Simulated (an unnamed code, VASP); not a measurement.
Ge: VASP beside the unnamed code

INCAR

```
SYSTEM = Ge
PREC = Accurate
ENCUT = 520
EDIFF = 1E-6
ISMEAR = 0
SIGMA = 0.15
LREAL = .False.
LASPH = .True.
NELM = 100
ALGO = Normal
ISIF = 2
LWAVE = .False.
LCHARG = .False.
GGA = PS
IVDW = 12
NBANDS = 21
```

Contents of KPOINTS:

```
Automatic mesh
0
Gamma
  18 18 10
  0 0 0
```

POSCAR

```
Ge
1.0
    1.4880529250     -2.5946896100      0.0000000000
    1.4880529250      2.5946896100      0.0000000000
    0.0000000000      0.0000000000      4.7275957900
Ge
2
Direct
    0.7121537847      0.5016813862      0.1548141973
    0.3334466300      0.6665533700      0.7500000000
```

Input for the unnamed code:

```yaml
crystal:
  lattice:
    - [1.488052925, -2.59468961, 0.0]
    - [1.488052925, 2.59468961, 0.0]
    - [0.0, 0.0, 4.72759579]
  atoms:
    - { symbol: Ge, position: [0.7121537847, 0.5016813862, 0.1548141973] }
    - { symbol: Ge, position: [0.33344663, 0.66655337, 0.75] }
basis:
  ecutwfc: 420
kpoints:
  mp_grid: { grid: [18, 18, 10] }
hamiltonian:
  xc: pbesol
  dispersion: d3bj
scf:
  occupations: { method: gaussian, width: 0.15 }
output:
  forces: true
  stress: true
  eigenvalues: true
```

Alike in both runs: task single point; functional PBEsol; dispersion D3(BJ); k mesh 18 × 18 × 10; occupations gaussian, width 0.15 eV; no spin polarisation.

|  | VASP | unnamed code |
| --- | --- | --- |
| version | VASP 6.6.1 | unnamed code |
| potentials or method | VASP PAW PBE potentials, release 64 (Ge_d) | scalar-relativistic, plane waves, PAW |
| plane-wave cutoff (eV) | 520 | 420 |
| valence electrons in the cell | 28 | 28 |

The unnamed code gave:

| Item | Value |
| --- | --- |
| gap on the k mesh at the Fermi level (eV) | none |
| pressure (GPa) | 6.0 |
| traceless stress, the component that is largest in VASP (GPa) | -5.25 |
| rms of the force components (eV/Å) | 1.288 |

Question: Which values does VASP return?

Answer: gap on the k mesh at the Fermi level (eV): none; pressure (GPa): 6.1; traceless stress, the component that is largest in VASP (GPa): -5.23; rms of the force components (eV/Å): 1.293.

VASP's potentials were made for PBE, not for PBEsol. Atom by atom the forces differ by 0.006 eV/Å (rms over components). A gap of «none» marks a metal or a gap that the smearing closes.

Run times:

|  | VASP | unnamed code |
| --- | --- | --- |
| wall time | not given | 50 s |
| run on | 1 core | 1 thread |
| processor | Intel Xeon 8259CL | Arm Neoverse V1 |
| launch command | `mpirun -np 1 vasp_std > vasp.out` | `dft run input.yaml --threads 1 --pin off --max-ram 2560MiB --backend cpu --events-out ev --progress --plain --runs-dir out` |

Each time is that of a single run on a shared host, so it is rough. A time includes anything else that the run computed. The unnamed code was a development build. These times show the scale of the cost.
